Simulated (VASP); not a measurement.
Write the native input for VASP 6.6.1 that does the following.

```
Task                   : single point
Functional             : PBE
Potentials or basis    : VASP PAW PBE potentials, release 64 (In_d)
Cutoff                 : 500 eV
k mesh                 : 12 × 12 × 12
Occupations            : fermi-dirac, width 0.15 eV
Spin                   : no spin polarisation
Dipole correction      : no
Further INCAR settings : ALGO = Normal; EDIFF = 1e-06; NBANDS = 34
```

The structure of In lies in POSCAR:

```
In
1.0
   -2.7831617657      2.7831617657      3.5879856917
    2.7831617657     -2.7831617657      3.5879856917
    2.7831617657      2.7831617657     -3.5879856917
In
4
Direct
    0.8750000000      0.3750439655      1.0000439655
    0.3750000000      0.8749560345     -0.0000439655
    0.6249560345      0.6250000000      0.4999560345
    0.1250439655      0.1250000000      0.5000439655
```

The input as run:

INCAR

```
SYSTEM = In
PREC     = Accurate       ! precision mode
ENCUT    = 500            ! plane-wave cutoff, eV
EDIFF    = 1E-6           ! SCF threshold, eV
ISMEAR   = -1             ! smearing method
SIGMA    = 0.15           ! smearing width, eV
LREAL    = .False.        ! projectors in reciprocal space
LASPH    = .True.         ! aspherical terms in the spheres
NELM     = 120            ! most SCF steps
ALGO     = Normal         ! electronic algorithm
ISIF     = 2              ! what is computed and relaxed
LWAVE    = .False.        ! write WAVECAR
LCHARG   = .True.         ! write CHGCAR
GGA      = PE             ! functional
LELF     = .True.         ! ELF
LVHAR    = .True.       
NBANDS   = 34             ! bands
GGA_COMPAT= .False.
```

KPOINTS

```
regular mesh
0
Gamma
  12 12 12
  0 0 0
```

Potentials or basis: VASP PAW PBE potentials, release 64 (In_d).

The run is started by

```bash
$ cat potpaw_PBE.64/In_d/POTCAR > POTCAR
$ mpirun -np 1 vasp_std > vasp.out
```

Results of the run:

The pressure is 0.0 GPa and the band gap on the k mesh is zero (bands 26 and 27 overlap by 1.92 eV).

Caveat: spin-orbit coupling is left out, which moves the levels of the heavy elements.

Run time: 9.8 min on 1 thread of Oxide Virtual Turin-like Processor (shared host), peak memory 0.5 GiB.
